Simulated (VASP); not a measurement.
Wanted: the native input for a VASP 6.6.1 run.

* Task: relaxation of cell and atoms
* Functional: LDA
* Potentials or basis: VASP PAW LDA potentials, release 64 (Sb)
* Cutoff: 600 eV
* k mesh: 9 × 9 × 9
* Occupations: gaussian, width 0.01 eV
* Spin: no spin polarisation
* Dipole correction: no
* Further INCAR settings: ALGO = Normal; EDIFF = 1e-07; IBRION = 2; EDIFFG = -0.002; NSW = 100; ISIF = 3

The structure of Sb lies in POSCAR:

```
Sb
1.0
    2.1470233946      1.2395845348      3.6645496217
   -2.1470233946      1.2395845348      3.6645496217
    0.0000000000     -2.4791690696      3.6645496217
Sb
2
Direct
    0.2355262091      0.2355262091      0.2355262091
    0.7644737909      0.7644737909      0.7644737909
```

One way to write it, as run:

INCAR

```
SYSTEM = Sb
ALGO = Normal
EDIFF = 1E-7
EDIFFG = -0.002
ENCUT = 600
GGA = CA
IBRION = 2
ISIF = 3
ISMEAR = 0
LASPH = .TRUE.
LCHARG = .FALSE.
LREAL = .FALSE.
LWAVE = .FALSE.
NELM = 60
NSW = 100
PREC = Accurate
SIGMA = 0.01
```

KPOINTS

```
k-points
0
G
  9 9 9
  0 0 0
```

Potentials or basis: VASP PAW LDA potentials, release 64 (Sb).

Command:

```console
$ cat potpaw_LDA.64/Sb/POTCAR > POTCAR
$ mpirun -np 1 vasp_std > vasp.out
```

It gave:

```json
{
 "Relaxed volume": "29.36 Å³/atom",
 "Relaxed cell": "a = 4.425 Å, b = 4.425 Å, c = 4.425 Å, α = 58.18°, β = 58.18°, γ = 58.18°",
 "Space group after relaxing (to 0.1 Å)": "R-3m (No. 166)",
 "Energy gained by relaxing": "0.2 meV/atom",
 "Ionic steps": "5",
 "Pressure after relaxing": "0.0 GPa"
}
```

Wall time 62 s on 1 thread of AMD EPYC 9R45 96-Core Processor (Zen 5), on a shared host, peak memory 0.17 GiB.
